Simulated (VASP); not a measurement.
# P (Fd-3m) in VASP: single point with PBE

Aim: the single point of P with PBE.

Program: VASP 6.6.1. These are calculated values, not measurements. Logs are shortened: lines on timing, memory, paths and dates and some standing lists are left out, and cuts for length are marked.

## 1. The cell of the first run

The structure is cubic, space group Fd-3m (No. 227). The conventional cell has a = 5.486 Å, b = 5.486 Å, c = 5.486 Å, α = 90.00°, β = 90.00°, γ = 90.00°. Within 3.1 Å of P (site symmetry -43m) lie 4 P at 2.38 Å.

This isn't the form of P at room conditions, which is orthorhombic.

## 2. Single point, PBE

INCAR reads:

```
PREC = Accurate
ENCUT = 500
EDIFF = 1E-6
ISMEAR = -1
SIGMA = 0.1
LREAL = F
LASPH = T
NELM = 120
ALGO = Normal
ISIF = 2
LWAVE = F
LCHARG = F
GGA = PE
NBANDS = 30
GGA_COMPAT = F
```

KPOINTS reads:

```
regular mesh
0
Gamma
  2 2 2
```

POSCAR reads:

```
P
1.0
    5.4860435000      0.0000000000      0.0000000000
    0.0000000000      5.4860435000      0.0000000000
    0.0000000000      0.0000000000      5.4860435000
P
8
Direct
    0.5000000000      0.5000000000      0.0000000000
    0.0000000000      0.0000000000      0.0000000000
    0.5000000000      0.0000000000      0.5000000000
    0.0000000000      0.5000000000      0.5000000000
    0.7500000000      0.2500000000      0.2500000000
    0.2500000000      0.7500000000      0.2500000000
    0.7500000000      0.7500000000      0.7500000000
    0.2500000000      0.2500000000      0.7500000000
```

Potentials or basis: VASP PAW PBE potentials, release 64 (P).

Started as:

```
$ cat potpaw_PBE.64/P/POTCAR > POTCAR
$ mpirun -np 1 vasp_std > vasp.out
```

OUTCAR:

```text
PREC = Accurate
   ENCUT = 500
   EDIFF = 1E-6
   ISMEAR = -1
   LREAL = F
   LASPH = T
   NELM = 120
   ISIF = 2
   GGA = PE

 ion  position               nearest neighbor table
   1  0.500  0.500  0.000-   5 2.38   6 2.38   7 2.38   8 2.38
   2  0.000  0.000  0.000-   5 2.38   6 2.38   7 2.38   8 2.38
   3  0.500  0.000  0.500-   5 2.38   6 2.38   7 2.38   8 2.38
   4  0.000  0.500  0.500-   5 2.38   6 2.38   7 2.38   8 2.38
   5  0.750  0.250  0.250-   1 2.38   2 2.38   3 2.38   4 2.38
   6  0.250  0.750  0.250-   1 2.38   2 2.38   3 2.38   4 2.38
   7  0.750  0.750  0.750-   1 2.38   2 2.38   3 2.38   4 2.38
   8  0.250  0.250  0.750-   1 2.38   2 2.38   3 2.38   4 2.38

  LATTYP: Found a simple cubic cell.
 ALAT       =     5.4860435000

  Lattice vectors:

 A1 = (   5.4860435000,   0.0000000000,   0.0000000000)
 A2 = (   0.0000000000,   5.4860435000,   0.0000000000)
 A3 = (   0.0000000000,   0.0000000000,   5.4860435000)

Analysis of symmetry for initial positions (statically):
=====================================================================
 Subroutine PRICEL returns following result:

  LATTYP: Found a face centered cubic cell.
 ALAT       =     5.4860435000

  Lattice vectors:

 A1 = (   2.7430217500,  -2.7430217500,   0.0000000000)
 A2 = (   2.7430217500,   0.0000000000,   2.7430217500)
 A3 = (   0.0000000000,  -2.7430217500,   2.7430217500)

   4 primitive cells build up your supercell.

 Routine SETGRP: Setting up the symmetry group for a
 simple cubic supercell.

 Subroutine GETGRP returns: Found 48 space group operations
 (whereof 24 operations were pure point group operations)
 out of a pool of 48 trial point group operations.

The static configuration has the point symmetry T_d .
 The point group associated with its full space group is O_h .

Analysis of symmetry for dynamics (positions and initial velocities):
=====================================================================
 Subroutine PRICEL returns following result:

  LATTYP: Found a face centered cubic cell.
 ALAT       =     5.4860435000

  Lattice vectors:

 A1 = (   2.7430217500,  -2.7430217500,   0.0000000000)
 A2 = (   2.7430217500,   0.0000000000,   2.7430217500)
 A3 = (   0.0000000000,  -2.7430217500,   2.7430217500)

   4 primitive cells build up your supercell.

 Routine SETGRP: Setting up the symmetry group for a
 simple cubic supercell.
[... 85 lines left out ...]
   EDIFF  = 0.1E-05   stopping-criterion for ELM
   LREAL  =      F    real-space projection
   EDIFFG = 0.1E-04   stopping-criterion for IOM
   NSW    =      0    number of steps for IOM
   IBRION =     -1    ionic relax: 0-MD 1-quasi-New 2-CG
   NFREE  =      0    steps in history (QN), initial steepest desc. (CG)
   ISIF   =      2    stress and relaxation
   ISYM   =      2    0-nonsym 1-usesym 2-fastsym
   POTIM  = 0.5000    time-step for ionic-motion
   TEBEG  =    0.0;   TEEND  =   0.0 temperature during run
   PSTRESS=    0.0 pullay stress
   NELECT =      40.0000    total number of electrons
   NUPDOWN=      -1.0000    fix difference up-down
   EMIN   =  10.00;   EMAX   =-10.00  energy-range for DOS
   EFERMI =   0.00;   METHOD = LEGACY
   ISMEAR =    -1;   SIGMA  =   0.10  broadening in eV -4-tet -1-fermi 0-gaus
   EFERMI_NEDOS =   21; number of points for ismear=-14 and -15
   IALGO  =     38    algorithm
   IMIX   =      4    mixing-type and parameters
     AMIX     =   0.40;   BMIX     =  1.00
     AMIX_MAG =   1.60;   BMIX_MAG =  1.00
  volume/ion in A,a.u.               =      20.64       139.28
  Fermi-wavevector in a.u.,A,eV,Ry     =   1.020553  1.928566 14.170856  1.041529
  Thomas-Fermi vector in A             =   2.154129
   LORBIT       =      0    0 simple, 1 ext, 2 COOP (PROOUT), +10 PAW based schemes
   GGA     = PE    functional components
   LHFCALC =     F    Hartree Fock is set to
   AEXX    =    0.0000 exact exchange contribution
   IVDW    =     0    specifies the selected vdW correction
   LEPSILON=     F    determine dielectric tensor
   LRPA    =     F    only Hartree local field effects (RPA)
 non-spin polarized calculation
  energy-cutoff  :      500.00
  volume of cell :      165.11
 maximum number of plane-waves:      4224
   NGX = 21   NGY = 21   NGZ = 21

 number of electron      40.0000005 magnetization

 Free energy of the ion-electron system (eV)
  ---------------------------------------------------
  ext. energy  EPLUGINS =         0.00000000
  ---------------------------------------------------
  free energy    TOTEN  =       -39.86898631 eV

  energy without entropy =      -39.71845182  energy(sigma->0) =      -39.79371907

 E-fermi :   5.8676     XC(G=0):  -9.5256

 val. band max:        5.3084418803   @ k =   0.5000   0.5000   0.0000
 cond. band min:       5.9215174663   @ k =   0.5000   0.0000   0.0000
 fundamental gap:      0.6130755860
 Fermi energy:         5.8676239286

 k-point     1 :       0.0000    0.0000    0.0000
  band No.  band energies     occupation
      1      -9.1035      2.00000
      2      -5.5485      2.00000
      3      -5.5485      2.00000
      4      -5.5485      2.00000
      5      -5.5485      2.00000
      6      -5.5485      2.00000
[... 121 lines left out ...]
     29      11.5572      0.00000
     30      11.5572      0.00000

------------------------ aborting loop because EDIFF is reached ----------------------------------------

  FORCE on cell =-STRESS in cart. coord.  units (eV):
  Direction    XX          YY          ZZ          XY          YZ          ZX
  --------------------------------------------------------------------------------------
  -------------------------------------------------------------------------------------
  Total       -2.9319439     -2.9319439     -2.9319439      0.0000000     -0.0000000      0.0000000
  in kB      -28.4504082    -28.4504082    -28.4504082      0.0000000     -0.0000000      0.0000000
  external PRESSURE =     -28.4504082 kB  Pullay stress =       0.0000000 kB

 VOLUME and BASIS-vectors are now :
 -----------------------------------------------------------------------------
  energy-cutoff  :      500.00
  volume of cell :      165.11
      direct lattice vectors                 reciprocal lattice vectors
     5.486043500  0.000000000  0.000000000     0.182280727  0.000000000  0.000000000
     0.000000000  5.486043500  0.000000000     0.000000000  0.182280727  0.000000000
     0.000000000  0.000000000  5.486043500     0.000000000  0.000000000  0.182280727

 POSITION                                       TOTAL-FORCE (eV/Angst)
 -----------------------------------------------------------------------------------
      2.74302      2.74302      0.00000         0.000000      0.000000     -0.000000
      0.00000      0.00000      0.00000         0.000000     -0.000000      0.000000
      2.74302      0.00000      2.74302         0.000000      0.000000      0.000000
      0.00000      2.74302      2.74302         0.000000      0.000000      0.000000
      4.11453      1.37151      1.37151        -0.000000     -0.000000      0.000000
      1.37151      4.11453      1.37151        -0.000000      0.000000     -0.000000
      4.11453      4.11453      4.11453        -0.000000     -0.000000     -0.000000
      1.37151      1.37151      4.11453        -0.000000     -0.000000     -0.000000
 -----------------------------------------------------------------------------------
    total drift:                                0.000000      0.000000     -0.000000

  FREE ENERGIE OF THE ION-ELECTRON SYSTEM (eV)
  ---------------------------------------------------
  free  energy   TOTEN  =       -39.8689863121 eV

  energy  without entropy=      -39.7184518229  energy(sigma->0) =      -39.79371907
```

Wall time 20 s (1 thread of Intel Xeon 8481C, shared host); peak memory 0.22 GiB.

What came out:

```
Free energy            : -39.8690 eV
Pressure               : -2.8 GPa
Band gap on the k mesh : zero (bands 20 and 21 overlap by 1.18 eV)
```

Caveat: the k points lie up to 0.57 Å⁻¹ apart, too coarse for converged energies and pressures of a metal.

The gap in the log of VASP goes by the Fermi energy; the results here count the filled bands.